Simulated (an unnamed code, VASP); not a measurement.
## Ca2Ge2N in VASP and in the unnamed code

INCAR

```
SYSTEM = Ca2Ge2N
PREC = Accurate
ENCUT = 1330
EDIFF = 1E-7
ISMEAR = 0
SIGMA = 0.1
LREAL = .False.
LASPH = .True.
NELM = 120
ALGO = Normal
ISIF = 3
LWAVE = .False.
LCHARG = .False.
GGA = PE
IBRION = 2
NSW = 90
EDIFFG = -0.04
GGA_COMPAT = .False.
NELMIN = 4
```

File KPOINTS:

```
Automatic mesh
0
Gamma
  4 4 4
  0 0 0
```

The input POSCAR:

```
Ca2Ge2N
1.0
    3.9541064000      0.0000000000      0.0000000000
    0.0000000000      3.9541064000      0.0000000000
    0.0000000000      0.0000000000      6.6076472600
Ca Ge N
2 2 1
Direct
    0.0000000000      0.5000000000      0.5000000000
    0.5000000000      0.0000000000      0.5000000000
    0.5000000000      0.5000000000      0.2588269100
    0.5000000000      0.5000000000      0.7411730900
    0.0000000000      0.0000000000      0.0000000000
```

Input for the unnamed code:

```yaml
crystal:
  lattice:
    - [3.9541064, 0.0, 0.0]
    - [0.0, 3.9541064, 0.0]
    - [0.0, 0.0, 6.60764726]
  atoms:
    - { symbol: Ca, position: [0.0, 0.5, 0.5] }
    - { symbol: Ca, position: [0.5, 0.0, 0.5] }
    - { symbol: Ge, position: [0.5, 0.5, 0.25882691] }
    - { symbol: Ge, position: [0.5, 0.5, 0.74117309] }
    - { symbol: "N", position: [0.0, 0.0, 0.0] }
basis:
  ecutwfc: 420
kpoints:
  mp_grid: { grid: [4, 4, 4] }
hamiltonian:
  xc: pbe
scf:
  occupations: { method: gaussian, width: 0.1 }
  lower_state_search: "off"
output:
  forces: true
  stress: true
  eigenvalues: true
relax:
  adjacent_minimum: "off"
  f_tol: 0.04
  max_steps: 70
  cell: { stress_tol: 0.4 }
```

Alike in both runs: task relaxation of cell and atoms; functional PBE; k mesh 4 × 4 × 4; occupations gaussian, width 0.1 eV; no spin polarisation.

```csv
,VASP,unnamed code
version,VASP 6.6.1,unnamed code
potentials or method,"VASP PAW PBE potentials, release 64 (Ca_sv, Ge_d, N_h)","scalar-relativistic, plane waves, PAW"
plane-wave cutoff (eV),1330,420
valence electrons in the cell,53,53
```

VASP gave:

```
gap on the k mesh at the Fermi level, each at its own relaxed structure (eV)  : none
relaxed volume (Å³/atom)                                                      : 27.98
relaxed length of the cell vector where the two differ most in proportion (Å) : 4.778
```

**Question.** Which values does the unnamed code return?

**Answer.** gap on the k mesh at the Fermi level, each at its own relaxed structure (eV): none; relaxed volume (Å³/atom): 27.98; relaxed length of the cell vector where the two differ most in proportion (Å): 4.786.

A gap of «none» marks a metal or a gap that the smearing closes.

The k mesh is coarse, so the values compare programs but aren't converged. Noted on VASP's run: the volume moved by over 15 %.

Cost of the runs:

- unnamed code: 74 s of wall time on 1 thread of an Intel Xeon Platinum 8375C (Ice Lake), started by `dft run input.yaml --threads 1 --pin off --max-ram 2560MiB --backend cpu --events-out ev --progress --plain --runs-dir out`.

Each run was timed once on a host shared with other jobs, which can slow it. The unnamed code's time covers its whole relaxation, of 21 steps. The unnamed code was a development build. These times show the scale of the cost.
